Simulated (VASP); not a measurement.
Set up this calculation in VASP 6.6.1, as the native input.

```yaml
Task: single point
Functional: PBE
Potentials_or_basis: VASP PAW PBE potentials, release 64 (As, Al)
Cutoff: 500 eV
k_mesh: 8 × 8 × 8
Occupations: gaussian, width 0.02 eV
Spin: no spin polarisation
Dipole_correction: no
Further_INCAR_settings: ALGO = Normal; EDIFF = 1e-06; NBANDS = 11
```

The structure of AlAs lies in POSCAR:

```
AlAs
1.0
    0.0000000000      2.8304000000      2.8304000000
    2.8304000000      0.0000000000      2.8304000000
    2.8304000000      2.8304000000      0.0000000000
As Al
1 1
Direct
    0.7500000000      0.7500000000      0.7500000000
    0.0000000000      0.0000000000      0.0000000000
```

One way to write it, as run:

INCAR

```
ALGO = Normal ; EDIFF = 1E-6
ENCUT = 500 ; GGA = PE
GGA_COMPAT = False ; ISIF = 2
ISMEAR = 0 ; LASPH = True
LCHARG = False ; LREAL = False
LWAVE = False ; NBANDS = 11
NELM = 120 ; PREC = Accurate
SIGMA = 0.02
```

KPOINTS

```
k-points
0
Gamma
  8 8 8
```

Potentials or basis: VASP PAW PBE potentials, release 64 (As, Al).

Launch:

```sh
$ cat potpaw_PBE.64/As/POTCAR potpaw_PBE.64/Al/POTCAR > POTCAR
$ mpirun -np 1 vasp_std > vasp.out
```

Results of the run:

- Pressure: 2.8 GPa
- Band gap on the k mesh: 1.43 eV (least direct gap 2.06 eV)

Run time: 10 s on 1 thread of Intel(R) Xeon(R) Platinum 8488C (Sapphire Rapids), with other jobs on the host, peak memory 0.16 GiB.
